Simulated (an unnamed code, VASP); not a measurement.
TiB2: VASP beside the unnamed code

File INCAR:

```
SYSTEM = TiB2
PREC     = Accurate       ! precision mode
ENCUT    = 520            ! plane-wave cutoff, eV
EDIFF    = 1E-7           ! SCF threshold, eV
ISMEAR   = 0              ! smearing method
SIGMA    = 0.1            ! smearing width, eV
LREAL    = .False.        ! projectors in reciprocal space
LASPH    = .True.         ! aspherical terms in the spheres
NELM     = 80             ! most SCF steps
ALGO     = Normal         ! electronic algorithm
ISIF     = 2              ! what is computed and relaxed
LWAVE    = .False.        ! write WAVECAR
LCHARG   = .True.         ! write CHGCAR
GGA      = CA             ! functional
LELF     = .True.         ! ELF
LVHAR    = .True.       
NBANDS   = 16             ! bands
```

KPOINTS

```
Automatic mesh
0
Gamma
  6 6 6
  0 0 0
```

File POSCAR:

```
TiB2
1.0
    3.0259273100      0.0000000000      0.0000000000
   -1.5129636600      2.6205299200      0.0000000000
    0.0000000000      0.0000000000      3.2287677100
Ti B
1 2
Direct
    0.0000000000      0.0000000000      0.0000000000
    0.3333333300      0.6666666700      0.5000000000
    0.6666666700      0.3333333300      0.5000000000
```

Input for the unnamed code:

```yaml
crystal:
  lattice:
    - [3.02592731, 0.0, 0.0]
    - [-1.51296366, 2.62052992, 0.0]
    - [0.0, 0.0, 3.22876771]
  atoms:
    - { symbol: Ti, position: [0.0, 0.0, 0.0] }
    - { symbol: B, position: [0.33333333, 0.66666667, 0.5] }
    - { symbol: B, position: [0.66666667, 0.33333333, 0.5] }
basis:
  ecutwfc: 420
kpoints:
  mp_grid: { grid: [6, 6, 6] }
hamiltonian:
  xc: lda
  pseudopotentials: { kind: paw, paw: { folder: soft_1 } }
scf:
  occupations: { method: gaussian, width: 0.1 }
output:
  forces: true
  stress: true
  eigenvalues: true
```

Alike in both runs: task single point; functional LDA; k mesh 6 × 6 × 6; occupations gaussian, width 0.1 eV; no spin polarisation.

```csv
,VASP,unnamed code
version,VASP 6.6.1,unnamed code
potentials or method,"VASP PAW LDA potentials, release 64 (Ti_sv, B)","scalar-relativistic, plane waves, PAW"
plane-wave cutoff (eV),520,420
valence electrons in the cell,18,18
```

The unnamed code gave:

* gap on the k mesh at the Fermi level (eV): none
* pressure (GPa): -10.5
* traceless stress, the component that is largest in VASP (GPa): -2.53

**Question.** Estimate VASP's values.

**Answer.** gap on the k mesh at the Fermi level (eV): none; pressure (GPa): -10.0; traceless stress, the component that is largest in VASP (GPa): -2.54.

The unnamed code warns that its potentials were made for another functional, while VASP's fit it. LDA's correlation is that of Perdew and Zunger in VASP and of Perdew and Wang (1992) in the unnamed code. A gap of «none» marks a metal or a gap that the smearing closes.

The k mesh is coarse, so the values compare programs but aren't converged.

Time and hardware:

- unnamed code: 0.53 s of wall time on 4 threads of an Intel Xeon Platinum 8259CL (Skylake/Cascade Lake), started by `dft run input.yaml --threads 4 --pin off --max-ram 10240MiB --backend cpu --events-out ev --progress --plain --runs-dir out`.

Each run was timed once on a shared host, so it is rough. A time includes anything else that the run computed. The unnamed code was a development build.
